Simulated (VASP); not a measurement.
# Se (Im-3m) in VASP: further runs, part 2 of 2

VASP 6.6.1. Earlier steps stand in the parts before.

## 3. Single point, PBEsol

This run uses another cell than the first one, of 10.63 Å³/atom.

Contents of INCAR:

```
PREC     = Accurate       # precision mode
ENCUT    = 500            # plane-wave cutoff, eV
EDIFF    = 1E-6           # SCF threshold, eV
ISMEAR   = 0              # smearing method
SIGMA    = 0.1            # smearing width, eV
LREAL    = F              # projectors in reciprocal space
LASPH    = T              # aspherical terms in the spheres
NELM     = 120            # most SCF steps
ALGO     = Normal         # electronic algorithm
ISIF     = 2              # what is computed and relaxed
LWAVE    = F              # write WAVECAR
LCHARG   = T              # write CHGCAR
GGA      = PS             # functional
LELF     = T              # ELF
LVHAR    = T            
NBANDS   = 9              # bands
GGA_COMPAT= F
```

Contents of KPOINTS:

```
regular mesh
0
Gamma
  20 20 20
```

Contents of POSCAR:

```
Se
1.0
   -1.3852400824      1.3852400824      1.3852400824
    1.3852400824     -1.3852400824      1.3852400824
    1.3852400824      1.3852400824     -1.3852400824
Se
1
Direct
    0.0000000000      0.0000000000      0.0000000000
```

Potentials or basis: VASP PAW PBE potentials, release 64 (Se).

On the command line:

```sh
$ cat potpaw_PBE.64/Se/POTCAR > POTCAR
$ mpirun -np 1 vasp_std > vasp.out
```

OUTCAR:

```text
PREC = Accurate
   ENCUT = 500
   EDIFF = 1E-6
   ISMEAR = 0
   LREAL = F
   LASPH = T
   NELM = 120
   ISIF = 2
   GGA = PS

 ion  position               nearest neighbor table
   1  0.000  0.000  0.000-

  LATTYP: Found a body centered cubic cell.
 ALAT       =     2.7704801648

  Lattice vectors:

 A1 = (  -1.3852400824,   1.3852400824,   1.3852400824)
 A2 = (   1.3852400824,  -1.3852400824,   1.3852400824)
 A3 = (   1.3852400824,   1.3852400824,  -1.3852400824)

Analysis of symmetry for initial positions (statically):
=====================================================================
 Subroutine PRICEL returns:
 Original cell was already a primitive cell.

 Routine SETGRP: Setting up the symmetry group for a
 body centered cubic supercell.

 Subroutine GETGRP returns: Found 48 space group operations
 (whereof 48 operations were pure point group operations)
 out of a pool of 48 trial point group operations.

The static configuration has the point symmetry O_h .

Analysis of symmetry for dynamics (positions and initial velocities):
=====================================================================
 Subroutine PRICEL returns:
 Original cell was already a primitive cell.

 Routine SETGRP: Setting up the symmetry group for a
 body centered cubic supercell.

 Subroutine GETGRP returns: Found 48 space group operations
 (whereof 48 operations were pure point group operations)
 out of a pool of 48 trial point group operations.

The dynamic configuration has the point symmetry O_h .

 Subroutine INISYM returns: Found 48 space group operations
 (whereof 48 operations are pure point group operations),
 and found     1 'primitive' translations

----------------------------------------------------------------------------------------

                                     Primitive cell

  volume of cell :      10.6325

  direct lattice vectors                    reciprocal lattice vectors
    -1.385240082  1.385240082  1.385240082     0.000000000  0.360948262  0.360948262
     1.385240082 -1.385240082  1.385240082     0.360948262  0.000000000  0.360948262
     1.385240082  1.385240082 -1.385240082     0.360948262  0.360948262  0.000000000

  length of vectors
     2.399306203  2.399306203  2.399306203     0.510457927  0.510457927  0.510457927

  position of ions in fractional coordinates (direct lattice)
     0.000000000  0.000000000  0.000000000

  ion indices of the primitive-cell ions
   primitive index   ion index
                 1           1

----------------------------------------------------------------------------------------

 KPOINTS: regular mesh

Automatic generation of k-mesh.
 Grid dimensions read from file:
 generate k-points for:   20   20   20

 Generating k-lattice:

  Cartesian coordinates                     Fractional coordinates (reciprocal lattice)
     0.000000000  0.018047413  0.018047413     0.050000000  0.000000000  0.000000000
     0.018047413  0.000000000  0.018047413     0.000000000  0.050000000  0.000000000
     0.018047413  0.018047413  0.000000000     0.000000000  0.000000000  0.050000000

  Length of vectors
     0.025522896  0.025522896  0.025522896

  Shift w.r.t. Gamma in fractional coordinates (k-lattice)
     0.000000000  0.000000000  0.000000000

 Subroutine IBZKPT returns following result:
 ===========================================

 Found    256 irreducible k-points:

 Following reciprocal coordinates:
            Coordinates               Weight
  0.000000  0.000000  0.000000      1.000000
  0.050000  0.000000  0.000000     12.000000
  0.100000  0.000000  0.000000     12.000000
  0.150000  0.000000  0.000000     12.000000
  0.200000  0.000000  0.000000     12.000000
  0.250000  0.000000  0.000000     12.000000
[... 16 lines left out ...]
  0.200000  0.100000  0.000000     48.000000
  0.250000  0.100000  0.000000     48.000000
 [... further k-points ...]
   k-points           NKPTS =    256   k-points in BZ     NKDIM =    256   number of bands    NBANDS=      9
   number of dos      NEDOS =    301   number of ions     NIONS =      1
   total plane-waves  NPLWV =   5832
   dimension x,y,z NGX =    18 NGY =   18 NGZ =   18
   dimension x,y,z NGXF=    36 NGYF=   36 NGZF=   36
   ions per type =               1
   NGX,Y,Z   is equivalent  to a cutoff of  12.47, 12.47, 12.47 a.u.
   NGXF,Y,Z  is equivalent  to a cutoff of  24.94, 24.94, 24.94 a.u.
 SYSTEM =  unknown system
   PREC   = accura    normal or accurate (medium, high low for compatibility)
   ISTART =      0    job   : 0-new  1-cont  2-samecut
   ICHARG =      2    charge: 1-file 2-atom 10-const
   ISPIN  =      1    spin polarized calculation?
   LNONCOLLINEAR =      F non collinear calculations
   LSORBIT =      F    spin-orbit coupling
   LASPH  =      T    aspherical Exc in radial PAW
   ENCUT  =  500.0 eV  36.75 Ry    6.06 a.u.   4.37  4.37  4.37*2*pi/ulx,y,z
   NELM   =    120;   NELMIN=  2; NELMDL= -5     # of ELM steps
   EDIFF  = 0.1E-05   stopping-criterion for ELM
   LREAL  =      F    real-space projection
   EDIFFG = 0.1E-04   stopping-criterion for IOM
   NSW    =      0    number of steps for IOM
   IBRION =     -1    ionic relax: 0-MD 1-quasi-New 2-CG
   NFREE  =      0    steps in history (QN), initial steepest desc. (CG)
   ISIF   =      2    stress and relaxation
   ISYM   =      2    0-nonsym 1-usesym 2-fastsym
   POTIM  = 0.5000    time-step for ionic-motion
   TEBEG  =    0.0;   TEEND  =   0.0 temperature during run
   PSTRESS=    0.0 pullay stress
   NELECT =       6.0000    total number of electrons
   NUPDOWN=      -1.0000    fix difference up-down
   EMIN   =  10.00;   EMAX   =-10.00  energy-range for DOS
   EFERMI =   0.00;   METHOD = LEGACY
   ISMEAR =     0;   SIGMA  =   0.10  broadening in eV -4-tet -1-fermi 0-gaus
   EFERMI_NEDOS =   21; number of points for ismear=-14 and -15
   IALGO  =     38    algorithm
   IMIX   =      4    mixing-type and parameters
     AMIX     =   0.40;   BMIX     =  1.00
     AMIX_MAG =   1.60;   BMIX_MAG =  1.00
  volume/ion in A,a.u.               =      10.63        71.75
  Fermi-wavevector in a.u.,A,eV,Ry     =   1.352841  2.556499 24.901107  1.830180
  Thomas-Fermi vector in A             =   2.480146
   LORBIT       =      0    0 simple, 1 ext, 2 COOP (PROOUT), +10 PAW based schemes
   GGA     = PS    functional components
   LHFCALC =     F    Hartree Fock is set to
   AEXX    =    0.0000 exact exchange contribution
   IVDW    =     0    specifies the selected vdW correction
   LEPSILON=     F    determine dielectric tensor
   LRPA    =     F    only Hartree local field effects (RPA)
 non-spin polarized calculation
 Gauss-broadening in eV      SIGMA  =   0.10
  energy-cutoff  :      500.00
  volume of cell :       10.63
 maximum number of plane-waves:       279
 NGX is ok and might be reduce to    18

 number of electron       6.0000001 magnetization

 Free energy of the ion-electron system (eV)
  ---------------------------------------------------
  ext. energy  EPLUGINS =         0.00000000
  ---------------------------------------------------
  free energy    TOTEN  =        -0.36464460 eV

  energy without entropy =       -0.36249568  energy(sigma->0) =       -0.36357014

 E-fermi :  16.0970     XC(G=0): -13.8311

 val. band max:       16.0943283672   @ k =   0.5000   0.5000   0.2000
 cond. band min:      16.1045785673   @ k =  -0.2000   0.2000   0.1000
 fundamental gap:      0.0102502001
 Fermi energy:        16.0969660971

 k-point     1 :       0.0000    0.0000    0.0000
  band No.  band energies     occupation
      1      -8.6796      2.00000
      2      24.1425      0.00000
      3      24.1425      0.00000
      4      24.1425      0.00000
      5      30.2951      0.00000
      6      30.2951      0.00000
      7      30.2951      0.00000
      8      34.0810      0.00000
      9      34.0810      0.00000

 k-point     2 :       0.0500    0.0000    0.0000
  band No.  band energies     occupation
      1      -8.5817      2.00000
      2      23.3006      0.00000
      3      23.6603      0.00000
      4      24.0295      0.00000
      5      29.7109      0.00000
      6      30.1044      0.00000
      7      30.9359      0.00000
      8      32.6425      0.00000
      9      33.1591      0.00000
[... 253 lines left out ...]
 k-point    24 :       0.2500    0.1000    0.0000
  band No.  band energies     occupation
      1      -4.8724      2.00000
      2      10.6607      2.00000
      3      16.1403      0.53964
      4      19.8458      0.00000
      5      25.9501      0.00000
      6      28.1795      0.00000
      7      32.2832      0.00000
      8      38.1445      0.00000
      9      40.3261      0.00000

 [... further k-points ...]
[... 5 lines left out ...]
  --------------------------------------------------------------------------------------
  -------------------------------------------------------------------------------------
  Total       12.6770871     12.6770871     12.6770871      0.0000000      0.0000000     -0.0000000
  in kB     1910.2707067   1910.2707067   1910.2707067      0.0000000      0.0000000     -0.0000000
  external PRESSURE =    1910.2707067 kB  Pullay stress =       0.0000000 kB

 VOLUME and BASIS-vectors are now :
 -----------------------------------------------------------------------------
  energy-cutoff  :      500.00
  volume of cell :       10.63
      direct lattice vectors                 reciprocal lattice vectors
    -1.385240082  1.385240082  1.385240082     0.000000000  0.360948262  0.360948262
     1.385240082 -1.385240082  1.385240082     0.360948262  0.000000000  0.360948262
     1.385240082  1.385240082 -1.385240082     0.360948262  0.360948262  0.000000000

 POSITION                                       TOTAL-FORCE (eV/Angst)
 -----------------------------------------------------------------------------------
      0.00000      0.00000      0.00000        -0.000000     -0.000000     -0.000000
 -----------------------------------------------------------------------------------
    total drift:                                0.000000     -0.000000      0.000000

  FREE ENERGIE OF THE ION-ELECTRON SYSTEM (eV)
  ---------------------------------------------------
  free  energy   TOTEN  =        -0.3646446035 eV

  energy  without entropy=       -0.3624956797  energy(sigma->0) =       -0.36357014
```

Wall time 13 s (1 thread of Intel Xeon 8481C, shared host); peak memory 0.13 GiB.

Results:

- Free energy: -0.3646 eV
- Pressure: 191.0 GPa
- Band gap on the k mesh: zero (bands 3 and 4 overlap by 16.90 eV)

Levels at points of the mesh, in eV from the Fermi level:
| k point | band 1 | band 2 | band 3 | band 4 | band 5 | band 6 | band 7 |
| --- | --- | --- | --- | --- | --- | --- | --- |
| (0.00, 0.00, 0.00) | -24.78 | 8.05 | 8.05 | 8.05 | 14.20 | 14.20 | 14.20 |
| (0.50, 0.00, 0.00) | -15.92 | -13.91 | 0.56 | 4.10 | 7.18 | 8.20 | 22.56 |
| (0.50, 0.50, 0.50) | -7.57 | -6.73 | -6.73 | -6.73 | -0.14 | -0.14 | 31.01 |

Caveat: the cell stands under pressure; the PAW data sets were made with another functional, which shifts forces and pressure a little.

## 4. Single point, PBEsol

Contents of INCAR:

```
ALGO = Normal
EDIFF = 1E-6
ENCUT = 500
GGA = PS
GGA_COMPAT = F
ISIF = 2
ISMEAR = 0
LASPH = T
LCHARG = F
LREAL = F
LWAVE = F
NBANDS = 9
NELM = 120
PREC = Accurate
SIGMA = 0.1
```

Contents of KPOINTS:

```
k-points
0
Gamma
  20 20 20
```

Contents of POSCAR:

```
Se
1.0
   -1.4889796305      1.4889796305      1.4889796305
    1.4889796305     -1.4889796305      1.4889796305
    1.4889796305      1.4889796305     -1.4889796305
Se
1
Direct
    0.0000000000      0.0000000000      0.0000000000
```

On the command line:

```sh
$ cat potpaw_PBE.64/Se/POTCAR > POTCAR
$ mpirun -np 1 vasp_std > vasp.out
```

Wall time 20 s (1 thread of Intel Xeon 8481C, shared host); peak memory 0.14 GiB.

It converged, with:

| Quantity | Value |
| --- | --- |
| Free energy | -2.3673 eV |
| Pressure | 76.1 GPa |
| Band gap on the k mesh | zero (bands 3 and 4 overlap by 12.67 eV) |

Levels at points of the mesh, in eV from the Fermi level:
| k point | band 1 | band 2 | band 3 | band 4 | band 5 | band 6 |
| --- | --- | --- | --- | --- | --- | --- |
| (0.00, 0.00, 0.00) | -21.25 | 5.85 | 5.85 | 5.85 | 13.47 | 13.47 |
| (0.50, 0.00, 0.00) | -14.52 | -11.05 | 0.30 | 3.45 | 7.49 | 7.60 |
| (0.50, 0.50, 0.50) | -8.88 | -5.36 | -5.36 | -5.36 | 1.48 | 1.48 |

Caveat: the cell stands under pressure; the PAW data sets were made with another functional, which shifts forces and pressure a little.

## 5. Overview

| task | cell | gap on the mesh (eV) | pressure (GPa) |
| --- | --- | --- | --- |
| relaxation of cell and atoms | relaxed to 75 GPa from a = 2.579 Å, angles 109.5°, 1 atom | none | 75.0 |
| single point | a = 2.399 Å, angles 109.5°, 1 atom | none | 191.0 |
| single point | a = 2.579 Å, angles 109.5°, 1 atom | none | 76.1 |

Alike in all rows: level PBEsol; potentials or basis VASP PAW PBE potentials, release 64 (Se); no spin polarisation; k mesh 20 × 20 × 20; cutoff (eV) 500; smearing gaussian 0.1 eV.

Caveats: the PAW data sets were made with another functional, which shifts forces and pressure a little; the cell stands under pressure (at least some runs); the cell is relaxed towards a set pressure, so the run minimises the enthalpy, not the energy (at least some runs).

Total energies depend on the potentials used, so only differences within one code and one set of settings carry meaning.

The gap in the log of VASP goes by the Fermi energy; the results here count the filled bands.